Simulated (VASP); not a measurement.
# SrO (Fm-3m) in VASP: further runs

The runs below take SrO through relaxation of cell and atoms, with PBE.

Program: VASP 6.6.1. These are calculated values, not measurements. Logs are shortened: lines on timing, memory, paths and dates and some standing lists are left out, and cuts for length are marked.

**1. The cell of the first run**

The structure is cubic, space group Fm-3m (No. 225). Conventional cell: a = 5.195 Å, b = 5.195 Å, c = 5.195 Å, α = 90.00°, β = 90.00°, γ = 90.00°. Sr (site symmetry m-3m) has 6 O at 2.60 Å within 3.4 Å. O (site symmetry m-3m) has 6 Sr at 2.60 Å within 3.4 Å.

**2. Relaxation of cell and atoms, PBE**

The input, INCAR:

```
PREC = Accurate ; ENCUT = 600
EDIFF = 1E-7 ; ISMEAR = 0
SIGMA = 0.01 ; LREAL = F
LASPH = T ; NELM = 120
ALGO = Normal ; ISIF = 3
LWAVE = F ; LCHARG = F
GGA = PE ; IBRION = 2
NSW = 80 ; EDIFFG = -0.001
GGA_COMPAT = F ; NELMIN = 4
```

The input, KPOINTS:

```
Automatic mesh
0
Gamma
  8 8 8
```

The input, POSCAR:

```
SrO
1.0
    0.0000000000      2.5976066897      2.5976066897
    2.5976066897      0.0000000000      2.5976066897
    2.5976066897      2.5976066897      0.0000000000
Sr O
1 1
Direct
    0.0000000000      0.0000000000      0.0000000000
    0.5000000000      0.5000000000      0.5000000000
```

Potentials or basis: VASP PAW PBE potentials, release 64 (Sr_sv, O).

On the command line:

```console
> cat potpaw_PBE.64/Sr_sv/POTCAR potpaw_PBE.64/O/POTCAR > POTCAR
> mpirun -np 1 vasp_std > vasp.out
```

OUTCAR:

```text
PREC = Accurate
   ENCUT = 600
   EDIFF = 1E-7
   ISMEAR = 0
   LREAL = F
   LASPH = T
   NELM = 120
   ISIF = 3
   GGA = PE
   IBRION = 2
   NSW = 80
   EDIFFG = -0.001
   NELMIN = 4

 ion  position               nearest neighbor table
   1  0.000  0.000  0.000-   2 2.60   2 2.60   2 2.60   2 2.60   2 2.60   2 2.60
   2  0.500  0.500  0.500-   1 2.60   1 2.60   1 2.60   1 2.60   1 2.60   1 2.60

  LATTYP: Found a face centered cubic cell.
 ALAT       =     5.1952133794

  Lattice vectors:

 A1 = (   0.0000000000,   2.5976066897,   2.5976066897)
 A2 = (   2.5976066897,   0.0000000000,   2.5976066897)
 A3 = (   2.5976066897,   2.5976066897,   0.0000000000)

Analysis of symmetry for initial positions (statically):
=====================================================================
 Subroutine PRICEL returns:
 Original cell was already a primitive cell.

 Routine SETGRP: Setting up the symmetry group for a
 face centered cubic supercell.

 Subroutine GETGRP returns: Found 48 space group operations
 (whereof 48 operations were pure point group operations)
 out of a pool of 48 trial point group operations.

The static configuration has the point symmetry O_h .

Analysis of symmetry for dynamics (positions and initial velocities):
=====================================================================
 Subroutine PRICEL returns:
 Original cell was already a primitive cell.

 Routine SETGRP: Setting up the symmetry group for a
 face centered cubic supercell.

 Subroutine GETGRP returns: Found 48 space group operations
 (whereof 48 operations were pure point group operations)
 out of a pool of 48 trial point group operations.

The dynamic configuration has the point symmetry O_h .

 Subroutine INISYM returns: Found 48 space group operations
 (whereof 48 operations are pure point group operations),
 and found     1 'primitive' translations

----------------------------------------------------------------------------------------

                                     Primitive cell

  volume of cell :      35.0550

  direct lattice vectors                    reciprocal lattice vectors
     0.000000000  2.597606690  2.597606690    -0.192484875  0.192484875  0.192484875
     2.597606690  0.000000000  2.597606690     0.192484875 -0.192484875  0.192484875
     2.597606690  2.597606690  0.000000000     0.192484875  0.192484875 -0.192484875

  length of vectors
     3.673570610  3.673570610  3.673570610     0.333393584  0.333393584  0.333393584

  position of ions in fractional coordinates (direct lattice)
     0.000000000  0.000000000  0.000000000
     0.500000000  0.500000000  0.500000000

  ion indices of the primitive-cell ions
   primitive index   ion index
                 1           1
                 2           2

----------------------------------------------------------------------------------------

 KPOINTS: Automatic mesh

Automatic generation of k-mesh.
 Grid dimensions read from file:
 generate k-points for:    8    8    8

 Generating k-lattice:

  Cartesian coordinates                     Fractional coordinates (reciprocal lattice)
    -0.024060609  0.024060609  0.024060609     0.125000000  0.000000000  0.000000000
     0.024060609 -0.024060609  0.024060609     0.000000000  0.125000000  0.000000000
     0.024060609  0.024060609 -0.024060609     0.000000000  0.000000000  0.125000000

  Length of vectors
     0.041674198  0.041674198  0.041674198

  Shift w.r.t. Gamma in fractional coordinates (k-lattice)
     0.000000000  0.000000000  0.000000000

 Subroutine IBZKPT returns following result:
 ===========================================

 Found     29 irreducible k-points:

 Following reciprocal coordinates:
            Coordinates               Weight
  0.000000  0.000000  0.000000      1.000000
  0.125000  0.000000  0.000000      8.000000
  0.250000  0.000000  0.000000      8.000000
  0.375000  0.000000  0.000000      8.000000
  0.500000  0.000000  0.000000      4.000000
  0.125000  0.125000  0.000000      6.000000
[... 16 lines left out ...]
  0.500000  0.250000  0.125000     48.000000
 -0.375000  0.250000  0.125000     24.000000
 [... further k-points ...]
   k-points           NKPTS =     29   k-points in BZ     NKDIM =     29   number of bands    NBANDS=     12
   number of dos      NEDOS =    301   number of ions     NIONS =      2
   total plane-waves  NPLWV =  27000
   dimension x,y,z NGX =    30 NGY =   30 NGZ =   30
   dimension x,y,z NGXF=    60 NGYF=   60 NGZF=   60
   ions per type =               1   1
   NGX,Y,Z   is equivalent  to a cutoff of  13.58, 13.58, 13.58 a.u.
   NGXF,Y,Z  is equivalent  to a cutoff of  27.15, 27.15, 27.15 a.u.
 SYSTEM =  unknown system
   PREC   = accura    normal or accurate (medium, high low for compatibility)
   ISTART =      0    job   : 0-new  1-cont  2-samecut
   ICHARG =      2    charge: 1-file 2-atom 10-const
   ISPIN  =      1    spin polarized calculation?
   LNONCOLLINEAR =      F non collinear calculations
   LSORBIT =      F    spin-orbit coupling
   LASPH  =      T    aspherical Exc in radial PAW
   ENCUT  =  600.0 eV  44.10 Ry    6.64 a.u.   7.34  7.34  7.34*2*pi/ulx,y,z
   NELM   =    120;   NELMIN=  4; NELMDL= -5     # of ELM steps
   EDIFF  = 0.1E-06   stopping-criterion for ELM
   LREAL  =      F    real-space projection
   EDIFFG = -.1E-02   stopping-criterion for IOM
   NSW    =     80    number of steps for IOM
   IBRION =      2    ionic relax: 0-MD 1-quasi-New 2-CG
   NFREE  =      1    steps in history (QN), initial steepest desc. (CG)
   ISIF   =      3    stress and relaxation
   ISYM   =      2    0-nonsym 1-usesym 2-fastsym
   POTIM  = 0.5000    time-step for ionic-motion
   TEBEG  =    0.0;   TEEND  =   0.0 temperature during run
   PSTRESS=    0.0 pullay stress
   NELECT =      16.0000    total number of electrons
   NUPDOWN=      -1.0000    fix difference up-down
   EMIN   =  10.00;   EMAX   =-10.00  energy-range for DOS
   EFERMI =   0.00;   METHOD = LEGACY
   ISMEAR =     0;   SIGMA  =   0.01  broadening in eV -4-tet -1-fermi 0-gaus
   EFERMI_NEDOS =   21; number of points for ismear=-14 and -15
   IALGO  =     38    algorithm
   IMIX   =      4    mixing-type and parameters
     AMIX     =   0.40;   BMIX     =  1.00
     AMIX_MAG =   1.60;   BMIX_MAG =  1.00
  volume/ion in A,a.u.               =      17.53       118.28
  Fermi-wavevector in a.u.,A,eV,Ry     =   1.260467  2.381937 21.616619  1.588777
  Thomas-Fermi vector in A             =   2.393975
   LORBIT       =      0    0 simple, 1 ext, 2 COOP (PROOUT), +10 PAW based schemes
   GGA     = PE    functional components
   LHFCALC =     F    Hartree Fock is set to
   AEXX    =    0.0000 exact exchange contribution
   IVDW    =     0    specifies the selected vdW correction
   LEPSILON=     F    determine dielectric tensor
   LRPA    =     F    only Hartree local field effects (RPA)
 conjugate gradient relaxation of ions
 non-spin polarized calculation
 Gauss-broadening in eV      SIGMA  =   0.01
  energy-cutoff  :      600.00
  volume of cell :       35.06
 maximum number of plane-waves:      1211
 NGX is ok and might be reduce to    30

--------------------------------------- Ionic step        1  -------------------------------------------

 number of electron      16.0000000 magnetization

 Free energy of the ion-electron system (eV)
  ---------------------------------------------------
  ext. energy  EPLUGINS =         0.00000000
  ---------------------------------------------------
  free energy    TOTEN  =       -12.05630091 eV

  energy without entropy =      -12.05630091  energy(sigma->0) =      -12.05630091

------------------------ aborting loop because EDIFF is reached ----------------------------------------

  FORCE on cell =-STRESS in cart. coord.  units (eV):
  Direction    XX          YY          ZZ          XY          YZ          ZX
  --------------------------------------------------------------------------------------
  -------------------------------------------------------------------------------------
  Total        0.0889062      0.0889062      0.0889062     -0.0000000     -0.0000000     -0.0000000
  in kB        4.0634256      4.0634256      4.0634256     -0.0000000     -0.0000000     -0.0000000
  external PRESSURE =       4.0634256 kB  Pullay stress =       0.0000000 kB
[... 57 lines left out ...]
  energy  without entropy=      -12.0564891385  energy(sigma->0) =      -12.05648914

--------------------------------------- Ionic step        3  -------------------------------------------

 number of electron      16.0000001 magnetization

 Free energy of the ion-electron system (eV)
  ---------------------------------------------------
  ext. energy  EPLUGINS =         0.00000000
  ---------------------------------------------------
  free energy    TOTEN  =       -12.05651382 eV

  energy without entropy =      -12.05651382  energy(sigma->0) =      -12.05651382

 E-fermi :   1.6528     XC(G=0):  -9.8587

 val. band max:        1.4971829341   @ k =   0.0000   0.0000   0.0000
 cond. band min:       4.7808196319   @ k =   0.5000   0.5000   0.0000
 fundamental gap:      3.2836366978
 Fermi energy:         1.6528197669

 k-point     1 :       0.0000    0.0000    0.0000
  band No.  band energies     occupation
      1     -31.0188      2.00000
      2     -13.5478      2.00000
      3     -12.6915      2.00000
      4     -12.6915      2.00000
      5     -12.6915      2.00000
      6       1.4972      2.00000
      7       1.4972      2.00000
      8       1.4972      2.00000
      9       5.2312      0.00000
     10       7.6285      0.00000
     11       7.6285      0.00000
     12       7.6285      0.00000
[... 331 lines left out ...]
 k-point    24 :      -0.3750    0.2500    0.1250
  band No.  band energies     occupation
      1     -30.8832      2.00000
      2     -14.7148      2.00000
      3     -13.0366      2.00000
      4     -12.8943      2.00000
      5     -11.8448      2.00000
      6      -0.0349      2.00000
      7       0.6668      2.00000
      8       0.7282      2.00000
      9       7.7346      0.00000
     10       8.0876      0.00000
     11      10.5085      0.00000
     12      10.7656      0.00000

 [... further k-points ...]
[... 5 lines left out ...]
  --------------------------------------------------------------------------------------
  -------------------------------------------------------------------------------------
  Total        0.0004307      0.0004307      0.0004307      0.0000000      0.0000000     -0.0000000
  in kB        0.0195899      0.0195899      0.0195899      0.0000000      0.0000000     -0.0000000
  external PRESSURE =       0.0195899 kB  Pullay stress =       0.0000000 kB
[... 17 lines left out ...]
  FREE ENERGIE OF THE ION-ELECTRON SYSTEM (eV)
  ---------------------------------------------------
  free  energy   TOTEN  =       -12.0565138152 eV

  energy  without entropy=      -12.0565138152  energy(sigma->0) =      -12.05651382

 reached required accuracy - stopping structural energy minimisation
```

Run time: 47 s. Hardware: 1 thread of Intel Xeon 8481C, shared host; peak memory 0.18 GiB.

Results:

```yaml
Free_energy: -12.0565 eV
Relaxed_volume: 17.61 Å³/atom
Relaxed_cell: a = 3.679 Å, b = 3.679 Å, c = 3.679 Å, α = 60.00°, β = 60.00°, γ = 60.00°
Space_group_after_relaxing_to_0.1_Å: Fm-3m (No. 225)
Energy_gained_by_relaxing: 0.1 meV/atom
Ionic_steps: 3
Pressure_after_relaxing: 0.0 GPa
Band_gap_on_the_k_mesh: 3.28 eV (least direct gap 3.39 eV)
```

The path:
| step | energy change (eV) | largest force (eV/Å) | pressure (GPa) | volume (Å³) |
| --- | --- | --- | --- | --- |
| 1 | 0.0000 | 0.0000 | 0.41 | 35.06 |
| 2 | -0.0002 | 0.0000 | -0.14 | 35.28 |
| 3 | -0.0002 | 0.0000 | 0.00 | 35.22 |

Final structure:
```xyz
2
Lattice="0.0000 2.6018 2.6018 2.6018 0.0000 2.6018 2.6018 2.6018 0.0000" Properties=species:S:1:pos:R:3 pbc="T T T"
Sr    0.0000    0.0000    0.0000
O     2.6018    2.6018    2.6018
```

Levels at points of the mesh, in eV from the valence-band top:
```tsv
k point	band 4	band 5	band 6	band 7	band 8	band 9	band 10	band 11	band 12
(0.00, 0.00, 0.00)	-14.19	-14.19	0.00	0.00	0.00	3.73	6.13	6.13	6.13
(0.50, 0.00, 0.00)	-14.26	-13.01	-2.10	-1.07	-1.07	6.40	8.17	8.64	8.64
(0.50, 0.50, 0.00)	-14.51	-14.51	-0.49	-0.11	-0.11	3.28	7.54	9.94	10.07
```

A k mesh can miss the band edges. Zero-point motion and thermal expansion aren't in these numbers.

(Continued in part 2 of 2.)
